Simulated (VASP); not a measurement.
# CuO (Cc) in VASP: settings compared

CuO is run at these levels: HSE06, PBEsol; tasks: single point.

Program: VASP 6.6.1. These are calculated values, not measurements. Logs are shortened: lines on timing, memory, paths and dates and some standing lists are left out, and cuts for length are marked.

## 1. The cell of the first run

Symmetry: Cc, No. 9, monoclinic system. The conventional cell has a = 4.689 Å, b = 3.427 Å, c = 5.132 Å, α = 90.00°, β = 99.65°, γ = 90.00°. Cu (site symmetry 1) has 4 O at 1.91 to 2.02 Å within 2.5 Å. O (site symmetry 1) has 4 Cu at 1.91 to 2.02 Å within 2.5 Å.

## 2. Single point, HSE06

POSCAR reads:

```
CuO
1.0
    2.3446500000     -1.7134000000      0.0000000000
    2.3446500000      1.7134000000      0.0000000000
   -0.8605543552      0.0000000000      5.0594363927
Cu O
2 2
Direct
    0.4968000000      0.0032000000      0.5000000000
    0.0032000000      0.4968000000      0.0000000000
    0.4056000000      0.5714000000      0.7537000000
    0.5714000000      0.4056000000      0.2537000000
```

INCAR.step1 reads:

```
  ALGO = Normal
  EDIFF = 1E-5
  ENCUT = 520
  GGA = PE
  ISIF = 2
  ISMEAR = -1
  KPAR = 4
  LASPH = T
  LCHARG = F
  LREAL = F
  LWAVE = T
  NBANDS = 25
  NELM = 80
  PREC = Accurate
  SIGMA = 0.05
```

INCAR.step2 reads:

```
  ALGO = Normal
  EDIFF = 1E-6
  ENCUT = 520
  GGA = PE
  HFSCREEN = 0.2079
  ISIF = 2
  ISMEAR = -1
  ISTART = 1
  KPAR = 4
  LASPH = T
  LCHARG = F
  LHFCALC = T
  LREAL = F
  LWAVE = F
  NBANDS = 25
  NELM = 80
  PREC = Accurate
  PRECFOCK = Normal
  SIGMA = 0.05
```

KPOINTS reads:

```
k-points
0
Gamma
  6 6 4
```

Potentials or basis: VASP PAW PBE potentials, release 64 (Cu, O).

Command:

```sh
$ cat potpaw_PBE.64/Cu/POTCAR potpaw_PBE.64/O/POTCAR > POTCAR
$ cp INCAR.step1 INCAR
$ mpirun -np 4 vasp_std > vasp.out
$ cp INCAR.step2 INCAR
$ mpirun -np 4 vasp_std > vasp.out
```

OUTCAR:

```text
EDIFF = 1E-6
   ENCUT = 520
   GGA = PE
   HFSCREEN = 0.2079
   ISIF = 2
   ISMEAR = -1
   ISTART = 1
   LASPH = T
   LHFCALC = T
   LREAL = F
   NELM = 80
   PREC = Accurate
   PRECFOCK = Normal

 ion  position               nearest neighbor table
   1  0.497  0.003  0.500-   4 1.91   3 1.93   4 1.98   3 2.02
   2  0.003  0.497  0.000-   3 1.91   4 1.93   3 1.98   4 2.02
   3  0.406  0.571  0.754-   2 1.91   1 1.93   2 1.98   1 2.02
   4  0.571  0.406  0.254-   1 1.91   2 1.93   1 1.98   2 2.02

  LATTYP: Found a base centered monoclinic cell.
 ALAT       =     4.6893000000
 B/A-ratio  =     0.7307700510
 C/A-ratio  =     1.0944277397
 COS(beta)  =    -0.1676807457

  Lattice vectors:

 A1 = (   2.3446500000,  -1.7134000000,   0.0000000000)
 A2 = (   2.3446500000,   1.7134000000,   0.0000000000)
 A3 = (  -0.8605543552,   0.0000000000,   5.0594363927)

Analysis of symmetry for initial positions (statically):
=====================================================================
 Subroutine PRICEL returns:
 Original cell was already a primitive cell.

 Routine SETGRP: Setting up the symmetry group for a
 base centered monoclinic supercell.

 Subroutine GETGRP returns: Found  2 space group operations
 (whereof  1 operations were pure point group operations)
 out of a pool of  4 trial point group operations.

The static configuration has the point symmetry C_1 .
 The point group associated with its full space group is C_1h.

Analysis of symmetry for dynamics (positions and initial velocities):
=====================================================================
 Subroutine PRICEL returns:
 Original cell was already a primitive cell.

 Routine SETGRP: Setting up the symmetry group for a
 base centered monoclinic supercell.

 Subroutine GETGRP returns: Found  2 space group operations
 (whereof  1 operations were pure point group operations)
 out of a pool of  4 trial point group operations.

The dynamic configuration has the point symmetry C_1 .
 The point group associated with its full space group is C_1h.

 Subroutine INISYM returns: Found  2 space group operations
 (whereof  1 operations are pure point group operations),
 and found     1 'primitive' translations

----------------------------------------------------------------------------------------

                                     Primitive cell
[... 101 lines left out ...]
   ISIF   =      2    stress and relaxation
   ISYM   =      3    0-nonsym 1-usesym 2-fastsym
   POTIM  = 0.5000    time-step for ionic-motion
   TEBEG  =    0.0;   TEEND  =   0.0 temperature during run
   PSTRESS=    0.0 pullay stress
   NELECT =      34.0000    total number of electrons
   NUPDOWN=      -1.0000    fix difference up-down
   EMIN   =  10.00;   EMAX   =-10.00  energy-range for DOS
   EFERMI =   0.00;   METHOD = LEGACY
   ISMEAR =    -1;   SIGMA  =   0.05  broadening in eV -4-tet -1-fermi 0-gaus
   EFERMI_NEDOS =   21; number of points for ismear=-14 and -15
   IALGO  =     38    algorithm
   IMIX   =      1    mixing-type and parameters
     AMIX     =   0.40;   BMIX     =  1.00
     AMIX_MAG =   1.60;   BMIX_MAG =  1.00
  volume/ion in A,a.u.               =      10.16        68.58
  Fermi-wavevector in a.u.,A,eV,Ry     =   1.542451  2.914811 32.370388  2.379156
  Thomas-Fermi vector in A             =   2.648254
   LORBIT       =      0    0 simple, 1 ext, 2 COOP (PROOUT), +10 PAW based schemes
   GGA     = PE    functional components
   LHFCALC =     T    Hartree Fock is set to
   PRECFOCK=normal    Normal, Fast or Accurate (Low or Medium for compatibility)
   ENCUT4O =  -1.0   cutoff for four orbital integrals eV
   NKREDX  =     1    reduce k-point grid by
   NKREDY  =     1    reduce k-point grid by
   NKREDZ  =     1    reduce k-point grid by
   AEXX    =    0.2500 exact exchange contribution
   HFSCREEN=    0.2079 screening length (either q_TF or 0.3 A-1)
   HFSCREENC=   0.2079 screening length for correlation (either q_TF or 0.3 A-1)
   ENCUTFOCK=  -1.0 apply spherical cutoff to Coloumb kernel
   IVDW    =     0    specifies the selected vdW correction
   LEPSILON=     F    determine dielectric tensor
   LRPA    =     F    only Hartree local field effects (RPA)
 non-spin polarized calculation
  energy-cutoff  :      520.00
  volume of cell :       40.65
 maximum number of plane-waves:      1129
 NGX is ok and might be reduce to    24

 number of electron      33.9999999 magnetization

 Free energy of the ion-electron system (eV)
  ---------------------------------------------------
  ext. energy  EPLUGINS =         0.00000000
  ---------------------------------------------------
  free energy    TOTEN  =       -22.82980822 eV

  energy without entropy =      -22.81724242  energy(sigma->0) =      -22.82352532

 E-fermi :   5.2093     XC(G=0):  -9.6959

 val. band max:        5.2078872687   @ k =   0.5000  -0.0000  -0.0000
 cond. band min:       5.2466057291   @ k =   0.3333   0.3333   0.2500
 fundamental gap:      0.0387184604
 Fermi energy:         5.2093117003

 k-point     1 :       0.0000    0.0000    0.0000
  band No.  band energies     occupation
      1     -17.0098      2.00000
      2     -15.6379      2.00000
      3      -4.0699      2.00000
      4      -1.3763      2.00000
      5      -1.0899      2.00000
      6       0.2934      2.00000
[... 661 lines left out ...]
     24      21.2233      0.00000
     25      21.5088      0.00000

 [... further k-points ...]

------------------------ aborting loop because EDIFF is reached ----------------------------------------

  FORCE on cell =-STRESS in cart. coord.  units (eV):
  Direction    XX          YY          ZZ          XY          YZ          ZX
  --------------------------------------------------------------------------------------
  -------------------------------------------------------------------------------------
  Total        0.3129207      0.4099978     -0.2110535      0.0000000      0.0000000     -0.3851672
  in kB       12.3332047     16.1593244     -8.3182947      0.0000000      0.0000000    -15.1806719
  external PRESSURE =       6.7247448 kB  Pullay stress =       0.0000000 kB

 VOLUME and BASIS-vectors are now :
 -----------------------------------------------------------------------------
  energy-cutoff  :      520.00
  volume of cell :       40.65
      direct lattice vectors                 reciprocal lattice vectors
     2.344650000 -1.713400000  0.000000000     0.213251445 -0.291817439  0.036271720
     2.344650000  1.713400000  0.000000000     0.213251445  0.291817439  0.036271720
    -0.860554355  0.000000000  5.059436393     0.000000000  0.000000000  0.197650474

 POSITION                                       TOTAL-FORCE (eV/Angst)
 -----------------------------------------------------------------------------------
      0.74205     -0.84573      2.52972        -0.575562     -0.365640      0.235331
      1.17233      0.84573      0.00000        -0.575562      0.365640      0.235331
      1.64212      0.28408      3.81330         0.575562     -0.306425     -0.235331
      2.07240     -0.28408      1.28358         0.575562      0.306425     -0.235331
 -----------------------------------------------------------------------------------
    total drift:                               -0.000106     -0.000027     -0.000404

  FREE ENERGIE OF THE ION-ELECTRON SYSTEM (eV)
  ---------------------------------------------------
  free  energy   TOTEN  =       -22.8298082238 eV

  energy  without entropy=      -22.8172424231  energy(sigma->0) =      -22.82352532
```

It took 76 min on 4 MPI ranks of Intel Xeon Platinum 8259CL at 2.50GHz (Skylake/Cascade Lake), shared host; peak memory 0.31 GiB.

Results:

* Free energy: -22.8298 eV
* Pressure: 0.7 GPa
* Largest force: 0.721 eV/Å
* Band gap on the k mesh: zero (bands 17 and 18 overlap by 0.86 eV)

Forces in eV/Å, atoms in the order of the input:
```
Cu  -0.576 -0.366  0.235
Cu  -0.576  0.366  0.235
O    0.576 -0.306 -0.235
O    0.576  0.306 -0.235
```

Caveat: the k points lie up to 0.38 Å⁻¹ apart, too coarse for converged energies and pressures of a metal; the PAW data sets were made with another functional, which shifts forces and pressure a little.

## 3. Single point, PBEsol

This run uses another cell than the first one, of 10.57 Å³/atom.

INCAR reads:

```
SYSTEM = CuO
  PREC = Accurate
  ENCUT = 1340
  EDIFF = 1E-6
  ISMEAR = -1
  SIGMA = 0.05
  LREAL = .False.
  LASPH = .True.
  NELM = 120
  ALGO = Normal
  ISIF = 2
  LWAVE = .False.
  LCHARG = .False.
  GGA = PS
  NBANDS = 33
  GGA_COMPAT = .False.
```

KPOINTS reads:

```
regular mesh
0
Gamma
  8 8 5
  0 0 0
```

POSCAR reads:

```
CuO
1.0
    2.3915430000     -1.7476680000      0.0000000000
    2.3915430000      1.7476680000      0.0000000000
   -0.8777654423      0.0000000000      5.0594363927
Cu O
2 2
Direct
    0.4968000000      0.0032000000      0.5000000000
    0.0032000000      0.4968000000      0.0000000000
    0.4056000000      0.5714000000      0.7537000000
    0.5714000000      0.4056000000      0.2537000000
```

Potentials or basis: VASP PAW PBE potentials, release 64 (Cu_sv_GW, O_h).

Command:

```sh
$ cat potpaw_PBE.64/Cu_sv_GW/POTCAR potpaw_PBE.64/O_h/POTCAR > POTCAR
$ mpirun -np 1 vasp_std > vasp.out
```

It took 24 min on 1 thread of Intel Xeon Platinum 8375C at 2.90GHz (Ice Lake), shared host; peak memory 0.63 GiB.

It converged, with:

```
Free energy            : -21.4436 eV
Pressure               : -8.7 GPa
Largest force          : 0.743 eV/Å
Band gap on the k mesh : zero (bands 25 and 26 overlap by 0.48 eV)
```

Forces on the atoms (eV/Å):
```
Cu  -0.529 -0.269  0.192
Cu  -0.529  0.269  0.192
O    0.529 -0.485 -0.192
O    0.529  0.485 -0.192
```

Stress tensor (GPa, compression positive):
```
-10.53   0.00  -0.37
  0.00  -5.73   0.00
 -0.37   0.00  -9.90
```

Levels at points of the mesh, in eV from the Fermi level:
```
           k point  band 23  band 24  band 25  band 26  band 27  band 28
(0.00, 0.00, 0.00)    -2.00    -1.50     0.22     0.90     1.49     5.73
(0.50, 0.00, 0.00)    -1.41    -1.32    -0.04     0.30     4.89     5.94
(0.50, 0.50, 0.00)    -1.64    -1.17    -0.63     1.01     3.22     6.77
```

Caveat: the cell stands under tension; semilocal functionals underestimate gaps, and a narrow one can read as zero; the PAW data sets were made with another functional, which shifts forces and pressure a little; semilocal functionals often make such compounds metallic where correlation or magnetic order opens a gap, which also shifts bond lengths.

The gap in the log of VASP goes by the Fermi energy; the results here count the filled bands.